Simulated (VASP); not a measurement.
TeWSe, 3 atoms in the cell. The cell holds a slab with vacuum, 3 atoms: a = 3.410 Å, b = 3.410 Å, c = 25.300 Å, α = 90.00°, β = 90.00°, γ = 120.00°. 

| Property | Result |
| --- | --- |
| Program | VASP 6.6.1 |
| Task | single point |
| Functional | PBEsol |
| Dispersion | D4 |
| Potentials or basis | VASP PAW PBE potentials, release 64 (Se, W_sv, Te) |
| Cutoff | 400 eV |
| k mesh | 12 × 12 × 1 |
| Occupations | gaussian, width 0.04 eV |
| Spin | no spin polarisation |
| Dipole correction | yes |
| Further INCAR settings | ALGO = Normal; EDIFF = 1e-06; NBANDS = 20; NELMDL = -8 |

Potentials or basis: VASP PAW PBE potentials, release 64 (Se, W_sv, Te).

Run with:

```sh
$ cat potpaw_PBE.64/Se/POTCAR potpaw_PBE.64/W_sv/POTCAR potpaw_PBE.64/Te/POTCAR > POTCAR
$ mpirun -np 1 vasp_std > vasp.out
```

Hardware: 1 thread of Intel Xeon 8259CL (shared host).

**Question.** Estimate the wall time of this run.

**Answer.** Run time: 3.2 min on 1 thread of Intel Xeon 8259CL, on a shared host, peak memory 0.34 GiB. Counts: scf iterations 26, k points 19.
